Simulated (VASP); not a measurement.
SnO, 4 atoms in the cell. The cell holds a slab with vacuum, 4 atoms: a = 3.668 Å, b = 3.668 Å, c = 30.633 Å, α = 90.00°, β = 90.00°, γ = 90.00°.  This cell differs from its parent crystal: biaxial strain -0.040, then relaxed in part.

| Item | Value |
| --- | --- |
| Program | VASP 6.6.1 |
| Task | single point |
| Functional | PBE |
| Dispersion | D3(BJ) |
| Potentials or basis | VASP PAW PBE potentials, release 64 (Sn_d, O_h) |
| Cutoff | 1000 eV |
| k mesh | 6 × 6 × 1 |
| Occupations | gaussian, width 0.02 eV |
| Spin | no spin polarisation |
| Dipole correction | yes |
| Further INCAR settings | ALGO = Normal; EDIFF = 1e-06; NBANDS = 28; NELMDL = -8 |

Potentials or basis: VASP PAW PBE potentials, release 64 (Sn_d, O_h).

Launch:

```bash
$ cat potpaw_PBE.64/Sn_d/POTCAR potpaw_PBE.64/O_h/POTCAR > POTCAR
$ mpirun -np 1 vasp_std > vasp.out
```

Hardware: 1 thread of Intel(R) Xeon(R) Platinum 8259CL CPU @ 2.50GHz (Skylake/Cascade Lake), with other jobs on the host.

Task: How long does it take, and how much memory?

Result: Run time: 13 min on 1 thread of Intel(R) Xeon(R) Platinum 8259CL CPU @ 2.50GHz (Skylake/Cascade Lake), on a shared host, peak memory 1.1 GiB. Counts: scf iterations 27, k points 10.
